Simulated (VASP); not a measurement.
The system is ScRu3.

```
CELL_PARAMETERS angstrom
3.93844 0.00000 0.00000
0.00000 3.93844 0.00000
0.00000 0.00000 3.93844
ATOMIC_POSITIONS crystal
Sc 0.00000 0.00000 0.00000
Ru 0.00000 0.50000 0.50000
Ru 0.50000 0.00000 0.50000
Ru 0.50000 0.50000 0.00000
```

* Program: VASP 6.6.1
* Task: relaxation of cell and atoms
* Functional: PBE
* Dispersion: D4
* Potentials or basis: VASP PAW PBE potentials, release 64 (Sc_sv, Ru_pv)
* Cutoff: 600 eV
* k mesh: 6 × 6 × 6
* Occupations: fermi-dirac, width 0.1 eV
* Spin: no spin polarisation

At the start: pressure -6.2 GPa; volume 15.27 Å³/atom.

Problem. How do energy, volume and symmetry change on relaxing?

Solution. Over 3 steps the energy falls by 9.2 meV/atom and the volume is 14.82 Å³/atom (-3.0 %); space group Pm-3m (No. 221, to 0.1 Å) before and after.

Step by step:
| step | energy change (eV) | largest force (eV/Å) | pressure (GPa) | volume (Å³) |
| --- | --- | --- | --- | --- |
| 1 | 0.0000 | 0.0000 | -6.20 | 61.09 |
| 2 | 0.0943 | 0.0000 | 13.72 | 56.01 |
| 3 | -0.0368 | 0.0000 | -0.12 | 59.27 |

Final structure:
```cif
data_structure
_symmetry_space_group_name_H-M 'P 1'
_symmetry_Int_Tables_number 1
_cell_length_a 3.8989
_cell_length_b 3.8989
_cell_length_c 3.8989
_cell_angle_alpha 90.000
_cell_angle_beta 90.000
_cell_angle_gamma 90.000
_cell_volume 59.27
loop_
_atom_site_label
_atom_site_type_symbol
_atom_site_fract_x
_atom_site_fract_y
_atom_site_fract_z
_atom_site_occupancy
Sc1 Sc 0.00000 0.00000 0.00000 1
Ru1 Ru 0.00000 0.50000 0.50000 1
Ru2 Ru 0.50000 0.00000 0.50000 1
Ru3 Ru 0.50000 0.50000 0.00000 1
```

The PBE+D4 cell relaxation behind this (4 atoms in its input) took 64 s of wall time on one MPI rank of AMD EPYC 9R45 (Zen 5). Command: `mpirun -np 1 vasp_std > vasp.out`. The host was shared with other jobs.
